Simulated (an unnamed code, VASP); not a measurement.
## Sr5Y in VASP and in the unnamed code

INCAR

```
SYSTEM = Sr5Y
PREC = Accurate ; ENCUT = 520
EDIFF = 1E-6 ; ISMEAR = -1
SIGMA = 0.05 ; LREAL = .FALSE.
LASPH = .TRUE. ; NELM = 100
ALGO = Normal ; ISIF = 2
LWAVE = .FALSE. ; LCHARG = .FALSE.
LDIPOL = .TRUE. ; IDIPOL = 3
DIPOL = 0.5 0.5 0.500 ; GGA = PE
NBANDS = 40
```

Contents of KPOINTS:

```
Automatic mesh
0
G
  9 9 1
  0 0 0
```

File POSCAR:

```
Sr5Y
1.0
    4.2697043870      0.0000000000      0.0000000000
    0.0000000000      4.2697043870      0.0000000000
    0.0000000000      0.0000000000     35.0957000000
Sr Y
5 1
Direct
    0.2500000000      0.2500000000      0.2874821881
    0.7500000000      0.7500000000      0.3716427093
    0.7500000000      0.7500000000      0.5428144995
    0.2500000000      0.2500000000      0.6283572617
    0.7500000000      0.7500000000      0.7125178059
    0.2500000000      0.2500000000      0.4571855354
```

Input for the unnamed code:

```yaml
crystal:
  lattice:
    - [4.269704387, 0.0, 0.0]
    - [0.0, 4.269704387, 0.0]
    - [0.0, 0.0, 35.0957]
  atoms:
    - { symbol: Sr, position: [0.25, 0.25, 0.2874821881] }
    - { symbol: Sr, position: [0.75, 0.75, 0.3716427093] }
    - { symbol: "Y", position: [0.25, 0.25, 0.4571855354] }
    - { symbol: Sr, position: [0.75, 0.75, 0.5428144995] }
    - { symbol: Sr, position: [0.25, 0.25, 0.6283572617] }
    - { symbol: Sr, position: [0.75, 0.75, 0.7125178059] }
kpoints:
  mp_grid: { grid: [9, 9, 1] }
scf:
  occupations: { method: fermi_dirac, width: 0.05 }
hamiltonian:
  xc: pbe
  pseudopotentials: { kind: all_electron, lapw: { basis_error: 0.001 } }
output:
  forces: true
  stress: true
  eigenvalues: true
efield:
  axis: 3
  amplitude: 0
  dipole_correction: true
```

Alike in both runs: task single point; functional PBE; k mesh 9 × 9 × 1; occupations fermi-dirac, width 0.05 eV; no spin polarisation.

|  | VASP | unnamed code |
| --- | --- | --- |
| version | VASP 6.6.1 | unnamed code |
| potentials or method | VASP PAW PBE potentials, release 64 (Sr_sv, Y_sv), cutoff 520 eV | all-electron LAPW, scalar-relativistic |

|  | VASP | unnamed code | unnamed code less VASP |
| --- | --- | --- | --- |
| rms of the force components (eV/Å) | 0.171 | 0.171 | +0.0001 |

The unnamed code ran all-electron here, and VASP with PAW potentials.

How long it took:

|  | VASP | unnamed code |
| --- | --- | --- |
| wall time | not given | 53 s |
| run on | 1 core | 2 threads |
| processor | Intel Xeon 6975P-C (Granite Rapids) | Intel Xeon Platinum 8259CL (Skylake/Cascade Lake) |
| launch command | `mpirun -np 1 vasp_std > vasp.out` | `dft run input.yaml --threads 2 --pin off --max-ram 4096MiB --backend cpu --events-out ev --progress --plain --runs-dir out` |

Each run was timed once on a host shared with other jobs, which can slow it. A time includes anything else that the run computed. The unnamed code was a development build. These times show the scale of the cost.
